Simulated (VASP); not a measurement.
Wanted: the native input for a VASP 6.6.1 run.

| Quantity | Value |
| --- | --- |
| Task | single point |
| Functional | PBE |
| Potentials or basis | VASP PAW PBE potentials, release 64 (Os) |
| Cutoff | 520 eV |
| k mesh | 10 × 10 × 10 |
| Occupations | fermi-dirac, width 0.08 eV |
| Spin | non-collinear spin, zero start, spin-orbit coupling |
| Starting moments | [[0.0, 0.0, 0.0], [0.0, 0.0, 0.0]] μB |
| Dipole correction | no |
| Further INCAR settings | ALGO = Normal; EDIFF = 1e-06; NBANDS = 28 |

The structure of Os lies in POSCAR:

```
Os
1.0
    0.0000000000      2.7782513531      2.7782513531
    2.7782513531      0.0000000000      2.7782513531
    2.7782513531      2.7782513531      0.0000000000
Os
2
Direct
    0.0000000000      0.0000000000      0.0000000000
    0.2500000000      0.2500000000      0.2500000000
```

The input as run:

INCAR

```
ALGO     = Normal         # electronic algorithm
EDIFF    = 1E-6           # SCF threshold, eV
ENCUT    = 520            # plane-wave cutoff, eV
GGA      = PE             # functional
GGA_COMPAT= F            
ISIF     = 2              # what is computed and relaxed
ISMEAR   = -1             # smearing method
LASPH    = T              # aspherical terms in the spheres
LCHARG   = F              # write CHGCAR
LMAXMIX  = 4              # l up to which the mixer works
LNONCOLLINEAR= T              # non-collinear magnetism
LORBIT   = 11             # projections on sites
LORBMOM  = T            
LREAL    = F              # projectors in reciprocal space
LSORBIT  = T              # spin-orbit coupling
LWAVE    = F              # write WAVECAR
MAGMOM   = 0 0 0 0 0 0    # initial moments
NBANDS   = 28             # bands
NELM     = 150            # most SCF steps
PREC     = Accurate       # precision mode
SIGMA    = 0.08           # smearing width, eV
```

KPOINTS

```
k-points
0
Gamma
  10 10 10
```

Potentials or basis: VASP PAW PBE potentials, release 64 (Os).

Launch:

```console
$ cat potpaw_PBE.64/Os/POTCAR > POTCAR
$ mpirun -np 1 vasp_ncl > vasp.out
```

Results of the run:

```yaml
Pressure: -0.7 GPa
Net_moment: 0.00 μB per cell
Valence_electrons_inside_the_program's_atomic_spheres: Os 7.38
```

Wall time 96 s on 1 thread of Intel(R) Xeon(R) Platinum 8488C (Sapphire Rapids), on a shared host, peak memory 0.31 GiB.
